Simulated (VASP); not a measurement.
# Cl (P3_121) in VASP: single point with r2SCAN

Aim: the single point of Cl with r2SCAN.

Program: VASP 6.6.1. These are calculated values, not measurements. Logs are shortened: lines on timing, memory, paths and dates and some standing lists are left out, and cuts for length are marked.

## (1) The cell of the first run

The structure is trigonal, space group P3_121 (No. 152). The conventional cell has a = 3.889 Å, b = 3.889 Å, c = 6.610 Å, α = 90.00°, β = 90.00°, γ = 120.00°. Within 3.0 Å of Cl (site symmetry 2) lie 2 Cl at 2.28 Å.

## (2) Single point, r2SCAN

File POSCAR:

```
Cl
1.0
    3.8893153256      0.0000000000      0.0000000000
   -1.9446576628      3.3682458753      0.0000000000
    0.0000000000      0.0000000000      6.6104142990
Cl
3
Direct
    0.0858975948      0.0000000000      0.3333333333
    0.0000000000      0.0858975948      0.6666666667
    0.9141024052      0.9141024052      0.0000000000
```

File INCAR.step1:

```
  ALGO = Normal
  EDIFF = 1E-4
  ENCUT = 520
  GGA = PE
  ISMEAR = 0
  LASPH = True
  LCHARG = False
  LREAL = False
  LWAVE = True
  NBANDS = 18
  NELM = 100
  PREC = Accurate
  SIGMA = 0.1
```

File INCAR.step2:

```
  ALGO = Normal
  EDIFF = 1E-6
  ENCUT = 520
  ISIF = 2
  ISMEAR = 0
  ISTART = 1
  LASPH = True
  LCHARG = True
  LELF = True
  LMIXTAU = True
  LREAL = False
  LVHAR = True
  LWAVE = False
  METAGGA = R2SCAN
  NBANDS = 18
  NELM = 100
  PREC = Accurate
  SIGMA = 0.1
```

File KPOINTS:

```
k-points
0
Gamma
  15 15 8
```

Potentials or basis: VASP PAW PBE potentials, release 64 (Cl).

Command:

```sh
$ cat potpaw_PBE.64/Cl/POTCAR > POTCAR
$ cp INCAR.step1 INCAR
$ mpirun -np 1 vasp_std > vasp.out
$ cp INCAR.step2 INCAR
$ mpirun -np 1 vasp_std > vasp.out
```

OUTCAR:

```text
EDIFF = 1E-6
   ENCUT = 520
   ISIF = 2
   ISMEAR = 0
   ISTART = 1
   LASPH = True
   LREAL = False
   METAGGA = R2SCAN
   NELM = 100
   PREC = Accurate

 ion  position               nearest neighbor table
   1  0.086  0.000  0.333-   3 2.28   2 2.28
   2  0.000  0.086  0.667-   3 2.28   1 2.28
   3  0.914  0.914  0.000-   1 2.28   2 2.28

  LATTYP: Found a hexagonal cell.
 ALAT       =     3.8893153256
 C/A-ratio  =     1.6996344461

  Lattice vectors:

 A1 = (   3.8893153256,   0.0000000000,   0.0000000000)
 A2 = (  -1.9446576628,   3.3682458753,   0.0000000000)
 A3 = (   0.0000000000,   0.0000000000,   6.6104142990)

Analysis of symmetry for initial positions (statically):
=====================================================================
 Subroutine PRICEL returns:
 Original cell was already a primitive cell.

 Routine SETGRP: Setting up the symmetry group for a
 hexagonal supercell.

 Subroutine GETGRP returns: Found  6 space group operations
 (whereof  2 operations were pure point group operations)
 out of a pool of 24 trial point group operations.

The static configuration has the point symmetry C_2 .
 The point group associated with its full space group is D_3 .

Analysis of symmetry for dynamics (positions and initial velocities):
=====================================================================
 Subroutine PRICEL returns:
 Original cell was already a primitive cell.

 Routine SETGRP: Setting up the symmetry group for a
 hexagonal supercell.

 Subroutine GETGRP returns: Found  6 space group operations
 (whereof  2 operations were pure point group operations)
 out of a pool of 24 trial point group operations.

The dynamic configuration has the point symmetry C_2 .
 The point group associated with its full space group is D_3 .

 Subroutine INISYM returns: Found  6 space group operations
 (whereof  2 operations are pure point group operations),
 and found     1 'primitive' translations

----------------------------------------------------------------------------------------

                                     Primitive cell

  volume of cell :      86.5976

  direct lattice vectors                    reciprocal lattice vectors
     3.889315326  0.000000000  0.000000000     0.257114663  0.148445220  0.000000000
    -1.944657663  3.368245875  0.000000000     0.000000000  0.296890440  0.000000000
     0.000000000  0.000000000  6.610414299     0.000000000  0.000000000  0.151276449

  length of vectors
     3.889315326  3.889315326  6.610414299     0.296890440  0.296890440  0.151276449

  position of ions in fractional coordinates (direct lattice)
     0.085897595  0.000000000  0.333333333
     0.000000000  0.085897595  0.666666667
     0.914102405  0.914102405  0.000000000

  ion indices of the primitive-cell ions
   primitive index   ion index
                 1           1
                 2           2
                 3           3

----------------------------------------------------------------------------------------

 KPOINTS: k-points

Automatic generation of k-mesh.
 Grid dimensions read from file:
 generate k-points for:   15   15    8

 Generating k-lattice:

  Cartesian coordinates                     Fractional coordinates (reciprocal lattice)
     0.017140978  0.009896348  0.000000000     0.066666667  0.000000000  0.000000000
     0.000000000  0.019792696  0.000000000     0.000000000  0.066666667  0.000000000
     0.000000000  0.000000000  0.018909556     0.000000000  0.000000000  0.125000000

  Length of vectors
     0.019792696  0.019792696  0.018909556

  Shift w.r.t. Gamma in fractional coordinates (k-lattice)
     0.000000000  0.000000000  0.000000000

 Subroutine IBZKPT returns following result:
 ===========================================

 Found    192 irreducible k-points:

 Following reciprocal coordinates:
            Coordinates               Weight
  0.000000  0.000000  0.000000      1.000000
  0.066667 -0.000000  0.000000      6.000000
  0.133333 -0.000000  0.000000      6.000000
  0.200000 -0.000000  0.000000      6.000000
  0.266667 -0.000000  0.000000      6.000000
  0.333333  0.000000  0.000000      6.000000
[... 16 lines left out ...]
  0.333333  0.200000  0.000000     12.000000
  0.400000  0.200000  0.000000      6.000000
 [... further k-points ...]
   k-points           NKPTS =    192   k-points in BZ     NKDIM =    192   number of bands    NBANDS=     18
   number of dos      NEDOS =    301   number of ions     NIONS =      3
   total plane-waves  NPLWV =  45000
   dimension x,y,z NGX =    30 NGY =   30 NGZ =   50
   dimension x,y,z NGXF=    60 NGYF=   60 NGZF=  100
   ions per type =               3
   NGX,Y,Z   is equivalent  to a cutoff of  12.82, 12.82, 12.57 a.u.
   NGXF,Y,Z  is equivalent  to a cutoff of  25.65, 25.65, 25.15 a.u.
 SYSTEM =  unknown system
   PREC   = accura    normal or accurate (medium, high low for compatibility)
   ISTART =      1    job   : 0-new  1-cont  2-samecut
   ICHARG =      0    charge: 1-file 2-atom 10-const
   ISPIN  =      1    spin polarized calculation?
   LNONCOLLINEAR =      F non collinear calculations
   LSORBIT =      F    spin-orbit coupling
   LASPH  =      T    aspherical Exc in radial PAW
   ENCUT  =  520.0 eV  38.22 Ry    6.18 a.u.   7.23  7.23 12.29*2*pi/ulx,y,z
   NELM   =    100;   NELMIN=  2; NELMDL=  0     # of ELM steps
   EDIFF  = 0.1E-05   stopping-criterion for ELM
   LREAL  =      F    real-space projection
   EDIFFG = 0.1E-04   stopping-criterion for IOM
   NSW    =      0    number of steps for IOM
   IBRION =     -1    ionic relax: 0-MD 1-quasi-New 2-CG
   NFREE  =      0    steps in history (QN), initial steepest desc. (CG)
   ISIF   =      2    stress and relaxation
   ISYM   =      2    0-nonsym 1-usesym 2-fastsym
   POTIM  = 0.5000    time-step for ionic-motion
   TEBEG  =    0.0;   TEEND  =   0.0 temperature during run
   PSTRESS=    0.0 pullay stress
   NELECT =      21.0000    total number of electrons
   NUPDOWN=      -1.0000    fix difference up-down
   EMIN   =  10.00;   EMAX   =-10.00  energy-range for DOS
   EFERMI =   0.00;   METHOD = LEGACY
   ISMEAR =     0;   SIGMA  =   0.10  broadening in eV -4-tet -1-fermi 0-gaus
   EFERMI_NEDOS =   21; number of points for ismear=-14 and -15
   IALGO  =     38    algorithm
   IMIX   =      4    mixing-type and parameters
     AMIX     =   0.40;   BMIX     =  1.00
     AMIX_MAG =   1.60;   BMIX_MAG =  1.00
  volume/ion in A,a.u.               =      28.87       194.80
  Fermi-wavevector in a.u.,A,eV,Ry     =   1.020891  1.929204 14.180244  1.042218
  Thomas-Fermi vector in A             =   2.154486
   LORBIT       =      0    0 simple, 1 ext, 2 COOP (PROOUT), +10 PAW based schemes
   METAGGA = R2SCAN    functional components
   LHFCALC =     F    Hartree Fock is set to
   AEXX    =    0.0000 exact exchange contribution
   IVDW    =     0    specifies the selected vdW correction
   LEPSILON=     F    determine dielectric tensor
   LRPA    =     F    only Hartree local field effects (RPA)
 non-spin polarized calculation
 Gauss-broadening in eV      SIGMA  =   0.10
  energy-cutoff  :      520.00
  volume of cell :       86.60
 maximum number of plane-waves:      2358
 NGX is ok and might be reduce to    30

 number of electron      21.0000004 magnetization

 Free energy of the ion-electron system (eV)
  ---------------------------------------------------
  ext. energy  EPLUGINS =         0.00000000
  ---------------------------------------------------
  free energy    TOTEN  =       -17.86240394 eV

  energy without entropy =      -17.84955133  energy(sigma->0) =      -17.85597764

 E-fermi :  -0.4662     XC(G=0):  -8.1691

 val. band max:       -0.4699981884   @ k =  -0.1333   0.4000   0.2500
 cond. band min:      -0.4626519753   @ k =   0.2667   0.0667   0.2500
 fundamental gap:      0.0073462131
 Fermi energy:        -0.4661630902

 k-point     1 :       0.0000    0.0000    0.0000
  band No.  band energies     occupation
      1     -17.8308      2.00000
      2     -15.1599      2.00000
      3     -15.1599      2.00000
      4      -5.1041      2.00000
      5      -5.1041      2.00000
      6      -3.1507      2.00000
[... 10 lines left out ...]
     17      10.8373      0.00000
     18      11.7559      0.00000

 k-point     2 :       0.0667   -0.0000    0.0000
  band No.  band energies     occupation
      1     -17.8230      2.00000
      2     -15.1541      2.00000
      3     -15.1533      2.00000
      4      -5.1121      2.00000
      5      -5.1058      2.00000
      6      -3.2242      2.00000
[... 10 lines left out ...]
     17      10.9175      0.00000
     18      11.7192      0.00000

 k-point     3 :       0.1333   -0.0000    0.0000
  band No.  band energies     occupation
      1     -17.8005      2.00000
      2     -15.1377      2.00000
      3     -15.1347      2.00000
      4      -5.1373      2.00000
      5      -5.1112      2.00000
      6      -3.4151      2.00000
[... 10 lines left out ...]
     17      11.0702      0.00000
     18      11.6640      0.00000

 k-point     4 :       0.2000   -0.0000    0.0000
  band No.  band energies     occupation
      1     -17.7671      2.00000
      2     -15.1135      2.00000
      3     -15.1071      2.00000
      4      -5.1817      2.00000
      5      -5.1205      2.00000
      6      -3.6604      2.00000
[... 10 lines left out ...]
     17      10.9688      0.00000
     18      11.6936      0.00000

 k-point     5 :       0.2667   -0.0000    0.0000
  band No.  band energies     occupation
      1     -17.7281      2.00000
      2     -15.0855      2.00000
      3     -15.0749      2.00000
      4      -5.2451      2.00000
      5      -5.1332      2.00000
      6      -3.9008      2.00000
[... 10 lines left out ...]
     17      10.6876      0.00000
     18      11.3309      0.00000

 k-point     6 :       0.3333    0.0000    0.0000
  band No.  band energies     occupation
      1     -17.6902      2.00000
      2     -15.0586      2.00000
      3     -15.0438      2.00000
      4      -5.3201      2.00000
      5      -5.1476      2.00000
      6      -4.0964      2.00000
[... 10 lines left out ...]
     17      10.4521      0.00000
     18      10.9835      0.00000

 k-point     7 :       0.4000    0.0000    0.0000
  band No.  band energies     occupation
      1     -17.6602      2.00000
      2     -15.0376      2.00000
      3     -15.0192      2.00000
      4      -5.3893      2.00000
      5      -5.1604      2.00000
      6      -4.2287      2.00000
[... 10 lines left out ...]
     17      10.7468      0.00000
     18      10.8926      0.00000

 k-point     8 :       0.4667    0.0000    0.0000
  band No.  band energies     occupation
      1     -17.6436      2.00000
      2     -15.0260      2.00000
      3     -15.0056      2.00000
      4      -5.4311      2.00000
      5      -5.1680      2.00000
      6      -4.2942      2.00000
[... 10 lines left out ...]
     17      10.6419      0.00000
     18      11.3353      0.00000
[... 229 lines left out ...]
     17      10.5551      0.00000
     18      10.9977      0.00000

 k-point    20 :       0.4000    0.1333    0.0000
  band No.  band energies     occupation
      1     -17.6358      2.00000
      2     -15.0179      2.00000
      3     -15.0017      2.00000
      4      -5.4024      2.00000
      5      -5.1895      2.00000
      6      -4.2531      2.00000
[... 10 lines left out ...]
     17      10.5800      0.00000
     18      11.1166      0.00000

 k-point    21 :       0.2000    0.2000    0.0000
  band No.  band energies     occupation
      1     -17.6811      2.00000
      2     -15.0497      2.00000
      3     -15.0387      2.00000
      4      -5.3000      2.00000
      5      -5.1698      2.00000
      6      -4.0515      2.00000
[... 10 lines left out ...]
     17      10.5738      0.00000
     18      11.2288      0.00000

 k-point    22 :       0.2667    0.2000    0.0000
  band No.  band energies     occupation
      1     -17.6528      2.00000
      2     -15.0284      2.00000
      3     -15.0169      2.00000
      4      -5.3384      2.00000
      5      -5.1933      2.00000
      6      -4.1376      2.00000
[... 10 lines left out ...]
     17      10.5186      0.00000
     18      11.1319      0.00000

 k-point    23 :       0.3333    0.2000    0.0000
  band No.  band energies     occupation
      1     -17.6334      2.00000
      2     -15.0138      2.00000
      3     -15.0021      2.00000
      4      -5.3645      2.00000
      5      -5.2114      2.00000
      6      -4.1896      2.00000
[... 10 lines left out ...]
     17      10.5357      0.00000
     18      11.1229      0.00000

 k-point    24 :       0.4000    0.2000    0.0000
  band No.  band energies     occupation
      1     -17.6265      2.00000
      2     -15.0086      2.00000
      3     -14.9969      2.00000
      4      -5.3737      2.00000
      5      -5.2182      2.00000
      6      -4.2070      2.00000
[... 10 lines left out ...]
     17      10.5482      0.00000
     18      11.1528      0.00000

 [... further k-points ...]

------------------------ aborting loop because EDIFF is reached ----------------------------------------

  FORCE on cell =-STRESS in cart. coord.  units (eV):
  Direction    XX          YY          ZZ          XY          YZ          ZX
  --------------------------------------------------------------------------------------
  -------------------------------------------------------------------------------------
  Total       -0.0620190     -0.0620190     -0.3013365     -0.0000000      0.0000000      0.0000000
  in kB       -1.1474399     -1.1474399     -5.5751519     -0.0000000      0.0000000      0.0000000
  external PRESSURE =      -2.6233439 kB  Pullay stress =       0.0000000 kB

 VOLUME and BASIS-vectors are now :
 -----------------------------------------------------------------------------
  energy-cutoff  :      520.00
  volume of cell :       86.60
      direct lattice vectors                 reciprocal lattice vectors
     3.889315326  0.000000000  0.000000000     0.257114663  0.148445220  0.000000000
    -1.944657663  3.368245875  0.000000000     0.000000000  0.296890440  0.000000000
     0.000000000  0.000000000  6.610414299     0.000000000  0.000000000  0.151276449

 POSITION                                       TOTAL-FORCE (eV/Angst)
 -----------------------------------------------------------------------------------
      0.33408      0.00000      2.20347        -0.019593      0.000000     -0.000000
     -0.16704      0.28932      4.40694         0.009796     -0.016968      0.000000
      1.77762      3.07892      0.00000         0.009796      0.016968      0.000000
 -----------------------------------------------------------------------------------
    total drift:                                0.000010      0.000017      0.000000

  FREE ENERGIE OF THE ION-ELECTRON SYSTEM (eV)
  ---------------------------------------------------
  free  energy   TOTEN  =       -17.8624039429 eV

  energy  without entropy=      -17.8495513343  energy(sigma->0) =      -17.85597764
```

Run time: 18 min. Hardware: 1 thread of Intel Xeon Platinum 8259CL at 2.50GHz (Skylake/Cascade Lake), shared host; peak memory 0.35 GiB.

What came out:

| Property | Result |
| --- | --- |
| Free energy | -17.8624 eV |
| Pressure | -0.3 GPa |
| Largest force | 0.020 eV/Å |
| Band gap on the k mesh | zero (an odd number of electrons rules out a gap without spin polarisation) |

Forces in eV/Å, atoms in the order of the input:
```
Cl  -0.020  0.000  0.000
Cl   0.010 -0.017  0.000
Cl   0.010  0.017  0.000
```

Stress tensor (GPa, compression positive):
```
-0.11  0.00  0.00
 0.00 -0.11  0.00
 0.00  0.00 -0.56
```

Levels at points of the mesh, in eV from the Fermi level:
```csv
k point,band 9,band 10,band 11,band 12,band 13,band 14
"(0.00, 0.00, 0.00)",-1.08,-0.77,-0.77,4.20,6.16,8.81
"(0.00, 0.00, 0.50)",-0.65,-0.65,1.47,1.47,6.86,6.86
```

Caveat: the PAW data sets were made with another functional, which shifts forces and pressure a little; an odd number of electrons without spin polarisation forces a metal; a magnetic or distorted state may lie lower.
